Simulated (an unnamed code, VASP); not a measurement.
**HfZrTe2Se2 in VASP and in the unnamed code**

File INCAR:

```
SYSTEM = HfZrTe2Se2
ALGO = Normal
DIPOL = 0.5 0.5 0.399
EDIFF = 1E-6
ENCUT = 400
GGA = PE
GGA_COMPAT = .False.
IDIPOL = 3
ISIF = 2
ISMEAR = 0
IVDW = 12
LASPH = .True.
LCHARG = .False.
LDIPOL = .True.
LREAL = .False.
LWAVE = .False.
NBANDS = 32
NELM = 120
NELMDL = -8
PREC = Accurate
SIGMA = 0.05
```

Contents of KPOINTS:

```
k-points
0
Gamma
  9 9 1
  0 0 0
```

Contents of POSCAR:

```
HfZrTe2Se2
1.0
    3.8100756912      0.0000000000      0.0000000000
   -1.9050378456      3.2996223389      0.0000000000
    0.0000000000      0.0000000000     24.3967317240
Zr Se Hf Te
1 2 1 2
Direct
    0.0000000000      0.0000000000      0.2497794802
    0.3333333333      0.6666666667      0.3151080246
    0.6666666667      0.3333333333      0.1844509359
    0.5000000000      0.3333333333      0.5477032327
    0.8333333333      1.0000000000      0.6237200907
    0.8333333333      1.0000000000      0.4716863746
```

Input for the unnamed code:

```yaml
crystal:
  lattice:
    - [3.8100756912, 0.0, 0.0]
    - [-1.9050378456, 3.2996223389, 0.0]
    - [0.0, 0.0, 24.396731724]
  atoms:
    - { symbol: Zr, position: [0.0, 0.0, 0.2497794802] }
    - { symbol: Se, position: [0.3333333333, 0.6666666667, 0.3151080246] }
    - { symbol: Se, position: [0.6666666667, 0.3333333333, 0.1844509359] }
    - { symbol: Hf, position: [0.5, 0.3333333333, 0.5477032327] }
    - { symbol: Te, position: [0.8333333333, 1.0, 0.6237200907] }
    - { symbol: Te, position: [0.8333333333, 1.0, 0.4716863746] }
basis:
  ecutwfc: 420
kpoints:
  mp_grid: { grid: [9, 9, 1] }
hamiltonian:
  xc: pbe
  pseudopotentials: { kind: paw, paw: { folder: soft_1 } }
  dispersion: d3bj
scf:
  occupations: { method: gaussian, width: 0.05 }
output:
  forces: true
  eigenvalues: true
efield:
  axis: 3
  dipole_correction: true
  ramp_width: 0.04
```

Alike in both runs: task single point; functional PBE; dispersion D3(BJ); k mesh 9 × 9 × 1; occupations gaussian, width 0.05 eV; no spin polarisation.

```csv
,VASP,unnamed code
version,VASP 6.6.1,unnamed code
potentials or method,"VASP PAW PBE potentials, release 64 (Zr_sv, Se, Hf_pv, Te), cutoff 400 eV","scalar-relativistic, plane waves, PAW"
valence electrons in the cell,46,102
```

|  | VASP | unnamed code | unnamed code less VASP |
| --- | --- | --- | --- |
| gap on the k mesh at the Fermi level (eV) | 0.11 | 0.10 | -0.006 |
| least direct gap on the mesh (eV) | 0.52 | 0.52 | -0.005 |
| rms of the force components (eV/Å) | 0.096 | 0.104 | +0.0080 |

Atom by atom the forces differ by 0.008 eV/Å (rms over components). VASP's potentials hold 46 valence electrons a cell and the unnamed code's 102, so a difference there can come from the potentials and not from the codes.

Neither program's run includes spin-orbit coupling.

Time and hardware:

|  | VASP | unnamed code |
| --- | --- | --- |
| wall time | not given | 57 s |
| run on | 1 core | 2 threads |
| processor | Intel Xeon 8259CL | Arm Neoverse V1 |
| launch command | `mpirun -np 1 vasp_std > vasp.out` | `dft run input.yaml --threads 2 --pin off --max-ram 6144MiB --backend cpu --events-out ev --progress --plain --runs-dir out` |

Each run was timed once on a shared host, so it is rough. A run may also have computed things that aren't shown. The unnamed code was a development build. These times show the scale of the cost.
